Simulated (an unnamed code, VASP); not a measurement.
# One calculation of Ni2C, two programs

```xyz
6
Lattice="4.4681 0.0000 0.0000 0.0000 4.4681 0.0000 0.0000 0.0000 2.8779" Properties=species:S:1:pos:R:3 pbc="T T T"
Ni    1.3672    1.3672    0.0000
Ni    0.8668    3.6013    1.4389
Ni    3.1008    3.1008    0.0000
Ni    3.6013    0.8668    1.4389
C     0.0000    0.0000    0.0000
C     2.2340    2.2340    1.4389
```

Alike in both runs: task relaxation of cell and atoms; functional PBE; k mesh 8 × 8 × 14; occupations gaussian, width 0.1 eV; no spin polarisation.

|  | VASP | unnamed code |
| --- | --- | --- |
| version | VASP 6.6.1 | unnamed code |
| potentials or method | VASP PAW PBE potentials, release 64 (Ni, C) | scalar-relativistic, plane waves, PAW |
| plane-wave cutoff (eV) | 600 | 420 |
| valence electrons in the cell | 48 | 80 |

|  | VASP | unnamed code | unnamed code less VASP |
| --- | --- | --- | --- |
| gap on the k mesh at the Fermi level, each at its own relaxed structure (eV) | none | none | - |
| relaxed volume (Å³/atom) | 9.71 | 9.70 | -0.011 |
| relaxed length of the cell vector where the two differ most in proportion (Å) | 2.914 | 2.911 | -0.0026 |

A gap of «none» marks a metal or a gap that the smearing closes. VASP's potentials hold 48 valence electrons a cell and the unnamed code's 80, so a difference there can come from the potentials and not from the codes.

Time and hardware:

|  | VASP | unnamed code |
| --- | --- | --- |
| wall time | not given | 170 s |
| run on | 1 core | 1 thread |
| processor | virtual AMD Turin | Arm Neoverse V1 |
| launch command | `mpirun -np 1 vasp_std > vasp.out` | `dft run input.yaml --threads 1 --pin off --max-ram 2560MiB --backend cpu --events-out ev --progress --plain --runs-dir out` |

Each time is that of a single run on a shared host, so it is rough. The unnamed code's time covers its whole relaxation, of 8 steps. The unnamed code was a development build.
